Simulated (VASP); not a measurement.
Here is a VASP 6.6.1 calculation.

Contents of INCAR:

```
SYSTEM = PbF2
PREC     = Accurate       ! precision mode
ENCUT    = 520            ! plane-wave cutoff, eV
EDIFF    = 1E-6           ! SCF threshold, eV
ISMEAR   = 0              ! smearing method
SIGMA    = 0.05           ! smearing width, eV
LREAL    = .FALSE.        ! projectors in reciprocal space
LASPH    = .TRUE.         ! aspherical terms in the spheres
NELM     = 120            ! most SCF steps
ALGO     = Normal         ! electronic algorithm
ISIF     = 2              ! what is computed and relaxed
LWAVE    = .FALSE.        ! write WAVECAR
LCHARG   = .FALSE.        ! write CHGCAR
LDIPOL   = .TRUE.       
IDIPOL   = 3            
DIPOL    = 0.5 0.5 0.500
GGA      = PE             ! functional
IVDW     = 12             ! dispersion correction
NBANDS   = 21             ! bands
GGA_COMPAT= .FALSE.      
NELMDL   = -8
```

The input KPOINTS:

```
Automatic mesh
0
G
  15 15 1
  0 0 0
```

POSCAR

```
PbF2
1.0
    3.9680708121      0.0000000000      0.0000000000
   -1.9840354060      3.4364501273      0.0000000000
    0.0000000000      0.0000000000     20.3270183438
Pb F
1 2
Direct
    0.0000000000      0.0000000000      0.4999992495
    0.3333333333      0.6666666667      0.5494663998
    0.6666666667      0.3333333333      0.4505343507
```

Potentials or basis: VASP PAW PBE potentials, release 64 (Pb_d, F).

Command:

```bash
$ cat potpaw_PBE.64/Pb_d/POTCAR potpaw_PBE.64/F/POTCAR > POTCAR
$ mpirun -np 1 vasp_std > vasp.out
```

What does it give for the band gap on the k mesh?

3.45 eV (least direct gap 4.68 eV).

Estimate the largest force.

0.006 eV/Å.

What does it give for the dispersion energy per atom?

-0.074 eV.

Forces on the atoms (eV/Å):
```
Pb   0.000  0.000  0.000
F    0.000  0.000  0.006
F    0.000  0.000 -0.006
```

Caveat: spin-orbit coupling is left out, which moves the levels of the heavy elements.

The PBE+D3(BJ) single point behind this (3 atoms in its input) needed 4.6 min (wall time) on one MPI rank of Intel Xeon (Emerald Rapids). The host was shared with other jobs.
